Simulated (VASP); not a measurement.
A run of VASP 6.6.1:

INCAR

```
SYSTEM = Sc
  ALGO = Fast
  EDIFF = 1E-6
  EDIFFG = -0.01
  ENCUT = 600
  GGA = PE
  IBRION = 2
  ISIF = 3
  ISMEAR = 0
  LASPH = .True.
  LCHARG = .False.
  LREAL = .False.
  LWAVE = .False.
  NELM = 60
  NSW = 100
  PREC = Accurate
  SIGMA = 0.1
```

The input KPOINTS:

```
k-points
0
Gamma
  21 21 12
  0 0 0
```

POSCAR

```
Sc
1.0
    3.3269538122      0.0000000000      0.0000000000
   -1.6634769061      2.8812265186      0.0000000000
    0.0000000000      0.0000000000      5.1252486003
Sc
2
Direct
    0.3333333333      0.6666666667      0.2500000000
    0.6666666667      0.3333333333      0.7500000000
```

Potentials or basis: VASP PAW PBE potentials, release 64 (Sc_sv).

Command:

```bash
$ cat potpaw_PBE.64/Sc_sv/POTCAR > POTCAR
$ mpirun -np 1 vasp_std > vasp.out
```

Hardware: 1 thread of AMD EPYC 7R13 Processor (Zen 3), on a shared host.

How long does it take, and how much memory?

Wall time 12 min on 1 thread of AMD EPYC 7R13 Processor (Zen 3), with other jobs on the host, peak memory 0.37 GiB. Counts: scf iterations 44, k points 336, ion steps 5.
